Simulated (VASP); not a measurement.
Wanted: the native input for a VASP 6.6.1 run.

| Quantity | Value |
| --- | --- |
| Task | relaxation of cell and atoms |
| Functional | PBE |
| Potentials or basis | VASP PAW PBE potentials, release 64 (Mg, Sn_d, N) |
| Cutoff | 600 eV |
| k mesh | 3 × 3 × 2 |
| Occupations | gaussian, width 0.15 eV |
| Spin | no spin polarisation |
| Dipole correction | no |
| Further INCAR settings | ALGO = Normal; EDIFF = 1e-07; IBRION = 2; EDIFFG = -0.08; NSW = 36; ISIF = 3 |

The structure of Mg5SnN2 lies in POSCAR:

```
Mg5SnN2
1.0
    5.0499215000      0.0000000000      0.0000000000
   -2.5249607500      4.3733603100      0.0000000000
    0.0000000000      0.0000000000      6.0019712500
Mg Sn N
5 1 2
Direct
    0.3333333300      0.6666666700      0.2928077100
    0.6666666700      0.3333333300      0.2928077100
    0.6666666700      0.3333333300      0.7071922900
    0.3333333300      0.6666666700      0.7071922900
    0.0000000000      0.0000000000      0.0000000000
    0.0000000000      0.0000000000      0.5000000000
    0.3333333300      0.6666666700      0.0000000000
    0.6666666700      0.3333333300      0.0000000000
```

The cell was generated, and may not be a known phase.

One way to write it, as run:

INCAR

```
  ALGO = Normal
  EDIFF = 1E-7
  EDIFFG = -0.08
  ENCUT = 600
  GGA = PE
  GGA_COMPAT = False
  IBRION = 2
  ISIF = 3
  ISMEAR = 0
  LASPH = True
  LCHARG = False
  LREAL = False
  LWAVE = False
  NELM = 120
  NELMIN = 4
  NSW = 36
  PREC = Accurate
  SIGMA = 0.15
```

KPOINTS

```
k-points
0
Gamma
  3 3 2
```

Potentials or basis: VASP PAW PBE potentials, release 64 (Mg, Sn_d, N).

Run with:

```bash
$ cat potpaw_PBE.64/Mg/POTCAR potpaw_PBE.64/Sn_d/POTCAR potpaw_PBE.64/N/POTCAR > POTCAR
$ mpirun -np 1 vasp_std > vasp.out
```

It gave:

```yaml
Relaxed_volume: 18.37 Å³/atom
Relaxed_cell: a = 5.028 Å, b = 5.028 Å, c = 6.713 Å, α = 90.00°, β = 90.00°, γ = 120.00°
Space_group_after_relaxing_to_0.1_Å: P6/mmm (No. 191)
Energy_gained_by_relaxing: 222.1 meV/atom
Ionic_steps: 9
Pressure_after_relaxing: 0.2 GPa
Largest_force_after_relaxing: 0.070 eV/Å
Band_gap_on_the_k_mesh: zero (bands 17 and 18 overlap by 0.55 eV)
```

Caveat: the k points lie up to 0.48 Å⁻¹ apart in the final cell, too coarse for converged energies and pressures of a metal; spin-orbit coupling is left out, which moves the levels of the heavy elements; the relaxation stopped at a loose force limit of 0.08 eV/Å, so its end isn't a converged minimum.

Run time: 3.7 min on 1 thread of Intel(R) Xeon(R) Processor (Emerald Rapids), on a shared host, peak memory 0.28 GiB.
